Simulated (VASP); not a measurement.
**Br: single point with PBE**

Br:

```
Br
1.0
     4.11959   -2.13945    0.00000
     4.11959    2.13945    0.00000
     0.00000    0.00000    8.72780
Br
4
Direct
  0.85892 0.14108 0.11836
  0.14108 0.85892 0.88164
  0.35892 0.64108 0.38164
  0.64108 0.35892 0.61836
```

* Program: VASP 6.6.1
* Task: single point
* Functional: PBE
* Potentials or basis: VASP PAW PBE potentials, release 64 (Br)
* Cutoff: 520 eV
* k mesh: 6 × 6 × 4
* Occupations: gaussian, width 0.05 eV
* Spin: non-collinear spin, zero start, spin-orbit coupling
* Starting moments: [[0.0, 0.0, 0.0], [0.0, 0.0, 0.0], [0.0, 0.0, 0.0], [0.0, 0.0, 0.0]] μB

| Item | Value |
| --- | --- |
| Pressure | 0.0 GPa |
| Largest force | 0.019 eV/Å |
| Net moment | 0.00 μB per cell |
| Valence electrons inside the program's atomic spheres | Br 4.74 |

Forces on the atoms (eV/Å):
```
Br   0.000  0.011  0.016
Br   0.000 -0.011 -0.016
Br   0.000  0.011 -0.016
Br   0.000 -0.011  0.016
```

Moments on the atoms (μB; x, y, z):
```
Br  0.00 0.00 0.00
Br  0.00 0.00 0.00
Br  0.00 0.00 0.00
Br  0.00 0.00 0.00
```

It took 12 min on 1 thread of AMD EPYC (Zen 4), with other jobs on the host, peak memory 0.79 GiB.

Caveat: this functional lacks dispersion, which holds the molecules together, so the pressure and a relaxed volume are unreliable.
